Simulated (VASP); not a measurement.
# Cu in VASP: single point with PBEsol+D3(BJ)

Aim: the single point of Cu with PBEsol+D3(BJ).

All numbers are computed with VASP 6.6.1; they aren't measurements. Logs are shortened: lines on timing, memory, paths and dates and some standing lists are left out, and cuts for length are marked.

## Step 1: The cell of the first run

The cell holds a slab with vacuum, 3 atoms: a = 2.458 Å, b = 2.458 Å, c = 20.953 Å, α = 90.00°, β = 90.00°, γ = 120.00°.

## Step 2: Single point, PBEsol+D3(BJ)

Contents of INCAR:

```
SYSTEM = Cu
PREC = Accurate
ENCUT = 520
EDIFF = 1E-6
ISMEAR = 1
SIGMA = 0.1
LREAL = .False.
LASPH = .True.
NELM = 120
ALGO = Normal
ISIF = 2
LWAVE = .False.
LCHARG = .True.
LDIPOL = .True.
IDIPOL = 3
DIPOL = 0.5 0.5 0.432
GGA = PS
IVDW = 12
LELF = .True.
LVHAR = .True.
LVACPOTAV = .True.
NBANDS = 24
GGA_COMPAT = .False.
NELMDL = -8
```

Contents of KPOINTS:

```
Automatic mesh
0
Gamma
  15 15 1
  0 0 0
```

Contents of POSCAR:

```
Cu
1.0
    2.4583702521      0.0000000000      0.0000000000
   -1.2291851261      2.1290110902      0.0000000000
    0.0000000000      0.0000000000     20.9526120471
Cu
3
Direct
    0.0000000000      0.0000000000      0.3340872243
    0.6666666667      0.3333333333      0.4317407015
    0.3333333333      0.6666666667      0.5289396335
```

Potentials or basis: VASP PAW PBE potentials, release 64 (Cu).

Launch:

```sh
$ cat potpaw_PBE.64/Cu/POTCAR > POTCAR
$ mpirun -np 1 vasp_std > vasp.out
```

OUTCAR:

```text
SYSTEM = Cu
   PREC = Accurate
   ENCUT = 520
   EDIFF = 1E-6
   ISMEAR = 1
   LREAL = .False.
   LASPH = .True.
   NELM = 120
   ISIF = 2
   GGA = PS
   IVDW = 12
   NELMDL = -8
 IVDW          = 12

 ion  position               nearest neighbor table
   1  0.000  0.000  0.334-   2 2.49   2 2.49   2 2.49
   2  0.667  0.333  0.432-   3 2.48   3 2.48   3 2.48   1 2.49   1 2.49   1 2.49
   3  0.333  0.667  0.529-   2 2.48   2 2.48   2 2.48

  LATTYP: Found a hexagonal cell.
 ALAT       =     2.4583702521
 C/A-ratio  =     8.5229684297

  Lattice vectors:

 A1 = (   2.4583702521,   0.0000000000,   0.0000000000)
 A2 = (  -1.2291851261,   2.1290110902,   0.0000000000)
 A3 = (   0.0000000000,   0.0000000000,  20.9526120471)

Analysis of symmetry for initial positions (statically):
=====================================================================
 Subroutine PRICEL returns:
 Original cell was already a primitive cell.

 Routine SETGRP: Setting up the symmetry group for a
 hexagonal supercell.

 Subroutine GETGRP returns: Found  6 space group operations
 (whereof  6 operations were pure point group operations)
 out of a pool of 24 trial point group operations.

The static configuration has the point symmetry C_3v.

Analysis of symmetry for dynamics (positions and initial velocities):
=====================================================================
 Subroutine PRICEL returns:
 Original cell was already a primitive cell.

 Routine SETGRP: Setting up the symmetry group for a
 hexagonal supercell.

 Subroutine GETGRP returns: Found  6 space group operations
 (whereof  6 operations were pure point group operations)
 out of a pool of 24 trial point group operations.

The dynamic configuration has the point symmetry C_3v.

 Subroutine INISYM returns: Found  6 space group operations
 (whereof  6 operations are pure point group operations),
 and found     1 'primitive' translations

----------------------------------------------------------------------------------------

                                     Primitive cell

  volume of cell :     109.6638

  direct lattice vectors                    reciprocal lattice vectors
     2.458370252  0.000000000  0.000000000     0.406773552  0.234850820  0.000000000
    -1.229185126  2.129011090  0.000000000     0.000000000  0.469701640  0.000000000
     0.000000000  0.000000000 20.952612047     0.000000000  0.000000000  0.047726746

  length of vectors
     2.458370252  2.458370252 20.952612047     0.469701640  0.469701640  0.047726746

  position of ions in fractional coordinates (direct lattice)
     0.000000000  0.000000000  0.334087224
     0.666666667  0.333333333  0.431740701
     0.333333333  0.666666667  0.528939634

  ion indices of the primitive-cell ions
   primitive index   ion index
                 1           1
                 2           2
                 3           3

----------------------------------------------------------------------------------------

 KPOINTS: Automatic mesh

Automatic generation of k-mesh.
 Grid dimensions read from file:
 generate k-points for:   15   15    1

 Generating k-lattice:

  Cartesian coordinates                     Fractional coordinates (reciprocal lattice)
     0.027118237  0.015656721  0.000000000     0.066666667  0.000000000  0.000000000
     0.000000000  0.031313443  0.000000000     0.000000000  0.066666667  0.000000000
     0.000000000  0.000000000  0.047726746     0.000000000  0.000000000  1.000000000

  Length of vectors
     0.031313443  0.031313443  0.047726746

  Shift w.r.t. Gamma in fractional coordinates (k-lattice)
     0.000000000  0.000000000  0.000000000

 Subroutine IBZKPT returns following result:
 ===========================================

 Found     27 irreducible k-points:

 Following reciprocal coordinates:
            Coordinates               Weight
  0.000000  0.000000  0.000000      1.000000
  0.066667  0.000000  0.000000      6.000000
  0.133333  0.000000  0.000000      6.000000
  0.200000  0.000000  0.000000      6.000000
  0.266667  0.000000  0.000000      6.000000
  0.333333  0.000000  0.000000      6.000000
[... 16 lines left out ...]
  0.333333  0.200000  0.000000     12.000000
  0.400000  0.200000  0.000000      6.000000
 [... further k-points ...]
   k-points           NKPTS =     27   k-points in BZ     NKDIM =     27   number of bands    NBANDS=     24
   number of dos      NEDOS =    301   number of ions     NIONS =      3
   total plane-waves  NPLWV =  51840
   dimension x,y,z NGX =    18 NGY =   18 NGZ =  160
   dimension x,y,z NGXF=    36 NGYF=   36 NGZF=  320
   ions per type =               3
   NGX,Y,Z   is equivalent  to a cutoff of  12.17, 12.17, 12.70 a.u.
   NGXF,Y,Z  is equivalent  to a cutoff of  24.34, 24.34, 25.39 a.u.
 SYSTEM =  Cu
   PREC   = accura    normal or accurate (medium, high low for compatibility)
   ISTART =      0    job   : 0-new  1-cont  2-samecut
   ICHARG =      2    charge: 1-file 2-atom 10-const
   ISPIN  =      1    spin polarized calculation?
   LNONCOLLINEAR =      F non collinear calculations
   LSORBIT =      F    spin-orbit coupling
   LASPH  =      T    aspherical Exc in radial PAW
   ENCUT  =  520.0 eV  38.22 Ry    6.18 a.u.   4.57  4.57 38.96*2*pi/ulx,y,z
   NELM   =    120;   NELMIN=  2; NELMDL= -8     # of ELM steps
   EDIFF  = 0.1E-05   stopping-criterion for ELM
   LREAL  =      F    real-space projection
   EDIFFG = 0.1E-04   stopping-criterion for IOM
   NSW    =      0    number of steps for IOM
   IBRION =     -1    ionic relax: 0-MD 1-quasi-New 2-CG
   NFREE  =      0    steps in history (QN), initial steepest desc. (CG)
   ISIF   =      2    stress and relaxation
   ISYM   =      2    0-nonsym 1-usesym 2-fastsym
   POTIM  = 0.5000    time-step for ionic-motion
   TEBEG  =    0.0;   TEEND  =   0.0 temperature during run
   PSTRESS=    0.0 pullay stress
   NELECT =      33.0000    total number of electrons
   NUPDOWN=      -1.0000    fix difference up-down
   EMIN   =  10.00;   EMAX   =-10.00  energy-range for DOS
   EFERMI =   0.00;   METHOD = LEGACY
   ISMEAR =     1;   SIGMA  =   0.10  broadening in eV -4-tet -1-fermi 0-gaus
   EFERMI_NEDOS =   21; number of points for ismear=-14 and -15
   IALGO  =     38    algorithm
   IMIX   =      4    mixing-type and parameters
     AMIX     =   0.40;   BMIX     =  1.00
     AMIX_MAG =   1.60;   BMIX_MAG =  1.00
  volume/ion in A,a.u.               =      36.55       246.68
  Fermi-wavevector in a.u.,A,eV,Ry     =   1.097046  2.073117 16.374760  1.203511
  Thomas-Fermi vector in A             =   2.233399
   LORBIT       =      0    0 simple, 1 ext, 2 COOP (PROOUT), +10 PAW based schemes
   GGA     = PS    functional components
   LHFCALC =     F    Hartree Fock is set to
   AEXX    =    0.0000 exact exchange contribution
   IVDW    =    12    specifies the selected vdW correction
   LEPSILON=     F    determine dielectric tensor
   LRPA    =     F    only Hartree local field effects (RPA)
 non-spin polarized calculation
 Methfessel and Paxton  Order N= 1 SIGMA  =   0.10
  energy-cutoff  :      520.00
  volume of cell :      109.66
 maximum number of plane-waves:      2990
   NGX =  9   NGY =  9   NGZ = 77

 dipolmoment           0.000000      0.000000      0.000123 electrons x Angstroem

 number of electron      32.9999992 magnetization

 dipolmoment           0.000000      0.000000     -0.000105 electrons x Angstroem

 Free energy of the ion-electron system (eV)
  ---------------------------------------------------
  ext. energy  EPLUGINS =         0.00000000
  ---------------------------------------------------
  free energy    TOTEN  =       -11.85955137 eV

  energy without entropy =      -11.85932826  energy(sigma->0) =      -11.85947700

 E-fermi :  -0.8783     XC(G=0):  -4.8409

 val. band max:       -0.8900906946   @ k =   0.0667   0.0000   0.0000
 cond. band min:      -0.8040383269   @ k =   0.1333   0.1333   0.0000
 fundamental gap:      0.0860523677
 Fermi energy:        -0.8782819584

 k-point     1 :       0.0000    0.0000    0.0000
  band No.  band energies     occupation
      1     -10.2702      2.00000
      2      -8.1942      2.00000
      3      -6.6766      2.00000
      4      -4.2849      2.00000
      5      -4.1730      2.00000
      6      -4.1464      2.00000
[... 16 lines left out ...]
     23       5.9518      0.00000
     24       6.2026      0.00000

 k-point     2 :       0.0667    0.0000    0.0000
  band No.  band energies     occupation
      1     -10.1166      2.00000
      2      -8.0498      2.00000
      3      -6.5568      2.00000
      4      -4.2913      2.00000
      5      -4.2764      2.00000
      6      -4.1589      2.00000
[... 16 lines left out ...]
     23       6.0992      0.00000
     24       6.3294      0.00000

 k-point     3 :       0.1333    0.0000    0.0000
  band No.  band energies     occupation
      1      -9.6649      2.00000
      2      -7.6349      2.00000
      3      -6.2238      2.00000
      4      -4.4808      2.00000
      5      -4.3233      2.00000
      6      -4.2528      2.00000
[... 16 lines left out ...]
     23       6.5409      0.00000
     24       6.7146      0.00000

 k-point     4 :       0.2000    0.0000    0.0000
  band No.  band energies     occupation
      1      -8.9476      2.00000
      2      -7.0231      2.00000
      3      -5.7796      2.00000
      4      -4.6893      2.00000
      5      -4.5230      2.00000
      6      -4.2577      2.00000
[... 16 lines left out ...]
     23       7.2745      0.00000
     24       7.3686      0.00000

 k-point     5 :       0.2667    0.0000    0.0000
  band No.  band energies     occupation
      1      -8.0421      2.00000
      2      -6.4094      2.00000
      3      -5.4697      2.00000
      4      -4.8977      2.00000
      5      -4.6438      2.00000
      6      -4.2869      2.00000
[... 16 lines left out ...]
     23       8.2737      0.00000
     24       8.2930      0.00000

 k-point     6 :       0.3333    0.0000    0.0000
  band No.  band energies     occupation
      1      -7.1229      2.00000
      2      -6.0668      2.00000
      3      -5.4617      2.00000
      4      -5.1221      2.00000
      5      -4.6561      2.00000
      6      -4.2686      2.00000
[... 16 lines left out ...]
     23       8.0309      0.00000
     24       9.2459      0.00000
[... 379 lines left out ...]
 k-point    21 :       0.2000    0.2000    0.0000
  band No.  band energies     occupation
      1      -6.8201      2.00000
      2      -5.7942      2.00000
      3      -5.0446      2.00000
      4      -4.9790      2.00000
      5      -4.5740      2.00000
      6      -4.4052      2.00000
[... 16 lines left out ...]
     23       9.4092      0.00000
     24       9.4985      0.00000

 k-point    22 :       0.2667    0.2000    0.0000
  band No.  band energies     occupation
      1      -6.0956      2.00000
      2      -5.6361      2.00000
      3      -5.1816      2.00000
      4      -4.9369      2.00000
      5      -4.6332      2.00000
      6      -4.4855      2.00000
[... 16 lines left out ...]
     23       9.1556      0.00000
     24       9.5341      0.00000

 k-point    23 :       0.3333    0.2000    0.0000
  band No.  band energies     occupation
      1      -5.7174      2.00000
      2      -5.5684      2.00000
      3      -5.2496      2.00000
      4      -4.9930      2.00000
      5      -4.6742      2.00000
      6      -4.4645      2.00000
[... 16 lines left out ...]
     23       9.2022      0.00000
     24      10.0674      0.00000

 k-point    24 :       0.4000    0.2000    0.0000
  band No.  band energies     occupation
      1      -5.6495      2.00000
      2      -5.5310      2.00000
      3      -5.2537      2.00000
      4      -5.0331      2.00000
      5      -4.6875      2.00000
      6      -4.4259      2.00000
[... 16 lines left out ...]
     23       9.4503      0.00000
     24       9.7973      0.00000

 [... further k-points ...]

------------------------ aborting loop because EDIFF is reached ----------------------------------------

 Edisp (eV)   -1.02693

 E8    (eV) :    -0.6928

  FORCE on cell =-STRESS in cart. coord.  units (eV):
  Direction    XX          YY          ZZ          XY          YZ          ZX
  --------------------------------------------------------------------------------------
  -------------------------------------------------------------------------------------
  Total      -0.15461    -0.15461     0.21585     0.00000    -0.00000     0.00000
  in kB      -2.25889    -2.25889     3.15358     0.00000    -0.00000     0.00000
  external pressure =       -0.45 kB  Pullay stress =        0.00 kB

 VOLUME and BASIS-vectors are now :
 -----------------------------------------------------------------------------
  energy-cutoff  :      520.00
  volume of cell :      109.66
      direct lattice vectors                 reciprocal lattice vectors
     2.458370252  0.000000000  0.000000000     0.406773552  0.234850820  0.000000000
    -1.229185126  2.129011090  0.000000000     0.000000000  0.469701640  0.000000000
     0.000000000  0.000000000 20.952612047     0.000000000  0.000000000  0.047726746

 POSITION                                       TOTAL-FORCE (eV/Angst)
 -----------------------------------------------------------------------------------
      0.00000      0.00000      7.00000        -0.000000      0.000000     -0.035784
      1.22919      0.70967      9.04610         0.000000      0.000000     -0.046189
     -0.00000      1.41934     11.08267         0.000000      0.000000      0.081973
 -----------------------------------------------------------------------------------
    total drift:                                0.000000      0.000000     -0.002015

  FREE ENERGIE OF THE ION-ELECTRON SYSTEM (eV)
  ---------------------------------------------------
  free  energy   TOTEN  =       -12.8864798638 eV

  energy  without entropy=      -12.8862567529  energy(sigma->0) =      -12.88640549

 vacuum level on the upper side and lower side of the slab         4.039         4.043
```

It took 2.6 min on 1 thread of Intel Xeon 8481C, shared host; peak memory 0.25 GiB.

What came out:

| Quantity | Value |
| --- | --- |
| Free energy | -12.8865 eV |
| Largest force | 0.082 eV/Å |
| Band gap on the k mesh | zero (an odd number of electrons rules out a gap without spin polarisation) |
| Dispersion energy per atom | -0.342 eV |

Forces on the atoms (eV/Å):
```
Cu   0.000  0.000 -0.036
Cu   0.000  0.000 -0.046
Cu   0.000  0.000  0.082
```

Caveat: the PAW data sets were made with another functional, which shifts forces and pressure a little.

The gap in the log of VASP goes by the Fermi energy; the results here count the filled bands.